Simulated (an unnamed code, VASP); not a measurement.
# Y2BN3 in VASP and in the unnamed code

```
Y B N
1.0
     2.90308    1.67609    4.05501
    -2.90308    1.67609    4.05501
     0.00000   -3.35218    4.05501
Y B N
2 1 3
Direct
  0.77441 0.77441 0.77441
  0.22559 0.22559 0.22559
  0.00000 0.00000 0.00000
  0.50000 0.50000 0.00000
  0.00000 0.50000 0.50000
  0.50000 0.00000 0.50000
```

Alike in both runs: functional PBE; k mesh 3 × 3 × 3; occupations gaussian, width 0.15 eV; no spin polarisation.

The unnamed code relaxed the structure, and its values are those at the end. VASP's run is a single point on that final structure, the one shown.

|  | VASP | unnamed code |
| --- | --- | --- |
| version | VASP 6.6.1 | unnamed code |
| potentials or method | VASP PAW PBE potentials, release 64 (Y_sv, B, N) | scalar-relativistic, plane waves, PAW |
| plane-wave cutoff (eV) | 600 | 420 |
| valence electrons in the cell | 40 | 40 |

|  | VASP | unnamed code | unnamed code less VASP |
| --- | --- | --- | --- |
| gap on the k mesh at the Fermi level (eV) | none | none | - |
| pressure (GPa) | 0.1 | 0.2 | +0.16 |

A gap of «none» marks a metal or a gap that the smearing closes. With one functional, cell and mesh, what is left measures potentials, basis and numerics.

The k mesh is coarse, so the values compare programs but aren't converged.

Run times:

- unnamed code: 41 s of wall time on 1 thread of an Arm Neoverse N1, started by `dft run input.yaml --threads 1 --pin off --max-ram 2560MiB --backend cpu --events-out ev --progress --plain --runs-dir out`.

Each time is that of a single run on a host shared with other jobs, which can slow it. The unnamed code's time covers its whole relaxation, of 17 steps. The unnamed code was a development build. These times show the scale of the cost.
